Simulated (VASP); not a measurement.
# Mg3NiS4: single point with PBE

Mg3NiS4:

```
Mg Ni S
1.0
     3.52351    0.00000    0.00000
     0.00000    3.52351    0.00000
     0.00000    0.00000    9.80748
Mg Ni S
3 1 4
Direct
  0.00000 0.00000 0.75556
  0.00000 0.00000 0.24444
  0.50000 0.50000 0.50000
  0.50000 0.50000 0.00000
  0.00000 0.00000 0.00000
  0.50000 0.50000 0.23549
  0.00000 0.00000 0.50000
  0.50000 0.50000 0.76451
```

```yaml
Program: VASP 6.6.1
Task: single point
Functional: PBE
Potentials_or_basis: VASP PAW PBE potentials, release 64 (Mg, Ni, S)
Cutoff: 520 eV
k_mesh: 10 × 10 × 4
Occupations: gaussian, width 0.1 eV
Spin: no spin polarisation
```

```json
{
  "Pressure": "9.0 GPa",
  "Largest force": "0.028 eV/Å",
  "Band gap on the k mesh": "zero (bands 20 and 21 overlap by 1.70 eV)"
}
```

Forces on the atoms (eV/Å):
```
Mg   0.000  0.000  0.001
Mg   0.000  0.000 -0.001
Mg   0.000  0.000  0.000
Ni   0.000  0.000  0.000
S    0.000  0.000  0.000
S    0.000  0.000  0.028
S    0.000  0.000  0.000
S    0.000  0.000 -0.028
```

Stress tensor (GPa, compression positive):
```
8.99 0.00 0.00
0.00 8.99 0.00
0.00 0.00 9.09
```

Levels at points of the mesh, in eV from the Fermi level:
| k point | band 16 | band 17 | band 18 | band 19 | band 20 | band 21 | band 22 | band 23 | band 24 | band 25 |
| --- | --- | --- | --- | --- | --- | --- | --- | --- | --- | --- |
| (0.00, 0.00, 0.00) | -1.42 | -1.18 | -1.18 | -1.10 | -1.10 | -0.83 | 1.57 | 2.83 | 3.46 | 4.04 |
| (0.50, 0.00, 0.00) | -2.12 | -1.19 | -1.02 | -0.97 | 0.71 | 1.26 | 3.41 | 3.43 | 4.48 | 4.66 |
| (0.50, 0.50, 0.00) | -3.09 | -1.67 | -1.67 | -1.26 | -1.12 | -0.99 | 1.40 | 1.89 | 3.30 | 3.30 |
| (0.00, 0.00, 0.50) | -1.68 | -1.37 | -1.37 | -0.97 | -0.97 | -0.58 | 2.22 | 2.39 | 2.83 | 3.93 |
| (0.50, 0.00, 0.50) | -2.16 | -1.20 | -1.02 | -0.99 | 0.26 | 1.26 | 4.01 | 4.24 | 4.37 | 4.70 |
| (0.50, 0.50, 0.50) | -3.53 | -1.53 | -1.53 | -1.17 | -1.12 | -0.98 | 2.24 | 2.97 | 3.05 | 3.43 |

It took 5.7 min on 1 thread of Intel(R) Xeon(R) Platinum 8259CL CPU @ 2.50GHz (Skylake/Cascade Lake), on a shared host, peak memory 0.38 GiB.

Caveat: the cell stands under pressure; the run has no spin polarisation. Spin polarisation is off, so any magnetic state and its effect on volume and gap are missing.
